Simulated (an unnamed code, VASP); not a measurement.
Al in VASP and in the unnamed code

```
CELL_PARAMETERS angstrom
0.00000 1.99159 1.99159
1.99159 0.00000 1.99159
1.99159 1.99159 0.00000
ATOMIC_POSITIONS crystal
Al 0.00000 0.00000 0.00000
```

Alike in both runs: functional LDA; k mesh 19 × 19 × 19; occupations fermi-dirac, width 0.08 eV; no spin polarisation.

The unnamed code relaxed the structure, and its values are those at the end. VASP's run is a single point on that final structure, the one shown.

|  | VASP | unnamed code |
| --- | --- | --- |
| version | VASP 6.6.1 | unnamed code |
| potentials or method | VASP PAW LDA potentials, release 64 (Al) | PAW with the unnamed code's default frozen-core files, scalar-relativistic |
| plane-wave cutoff (eV) | 520 | 420 |
| valence electrons in the cell | 3 | 3 |

|  | VASP | unnamed code | unnamed code less VASP |
| --- | --- | --- | --- |
| pressure (GPa) | 0.1 | 0.0 | -0.07 |

LDA's correlation is that of Perdew and Zunger in VASP and of Perdew and Wang (1992) in the unnamed code.

Cost of the runs:

|  | VASP | unnamed code |
| --- | --- | --- |
| wall time | not given | 0.83 s |
| run on | 1 core | 2 threads |
| processor | AMD EPYC 9R45 (Zen 5) | Intel Xeon 6975P-C (Granite Rapids) |
| launch command | `mpirun -np 1 vasp_std > vasp.out` | `dft run input.yaml --threads 2 --pin off --max-ram 4096MiB --backend cpu --events-out ev --progress --plain --runs-dir out` |

Each run was timed once on a host shared with other jobs, which can slow it. The unnamed code's time covers its whole relaxation, of 2 steps. The unnamed code was a development build.
